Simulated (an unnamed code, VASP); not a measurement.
ZnPt in VASP and in the unnamed code

File INCAR:

```
ALGO = Normal ; EDIFF = 1E-6
ENCUT = 570 ; GGA_COMPAT = False
ISIF = 2 ; ISMEAR = 0
LASPH = True ; LCHARG = False
LREAL = False ; LWAVE = False
NBANDS = 22 ; NELM = 120
PREC = Accurate ; SIGMA = 0.15
```

Contents of KPOINTS:

```
k-points
0
Gamma
  16 16 14
```

File POSCAR:

```
ZnPt
1.0
    2.8640000000      0.0071600000      0.0000000000
    0.0071600000      2.8640000000      0.0000000000
    0.0000000000      0.0000000000      3.5100000000
Zn Pt
1 1
Direct
    0.5000000000      0.5000000000      0.5000000000
    0.0000000000      0.0000000000      0.0000000000
```

Input for the unnamed code:

```yaml
crystal:
  lattice:
    - [2.864, 0.00716, 0.0]
    - [0.00716, 2.864, 0.0]
    - [0.0, 0.0, 3.51]
  atoms:
    - { symbol: Zn, position: [0.5, 0.5, 0.5] }
    - { symbol: Pt, position: [0.0, 0.0, 0.0] }
basis:
  ecutwfc: 420
kpoints:
  mp_grid: { grid: [16, 16, 14] }
hamiltonian:
  xc: lda
scf:
  occupations: { method: gaussian, width: 0.15 }
output:
  forces: true
  stress: true
  eigenvalues: true
```

Change from the starting cell: strain +0.0050 x Voigt [0, 0, 0, 0, 0, 1], atoms carried along.

Alike in both runs: task single point; functional LDA; k mesh 16 × 16 × 14; occupations gaussian, width 0.15 eV; no spin polarisation.

|  | VASP | unnamed code |
| --- | --- | --- |
| version | VASP 6.6.1 | unnamed code |
| potentials or method | VASP PAW LDA potentials, release 64 (Zn, Pt_sv_GW) | scalar-relativistic, plane waves, PAW |
| plane-wave cutoff (eV) | 570 | 420 |
| valence electrons in the cell | 30 | 30 |

|  | VASP | unnamed code | unnamed code less VASP |
| --- | --- | --- | --- |
| gap on the k mesh at the Fermi level (eV) | none | none | - |
| pressure (GPa) | -10.8 | -11.0 | -0.20 |
| traceless stress, the component that is largest in VASP (GPa) | -0.25 | -0.25 | +0.002 |

LDA's correlation is that of Perdew and Zunger in VASP and of Perdew and Wang (1992) in the unnamed code. A gap of «none» marks a metal or a gap that the smearing closes.

Spin-orbit coupling is off throughout.
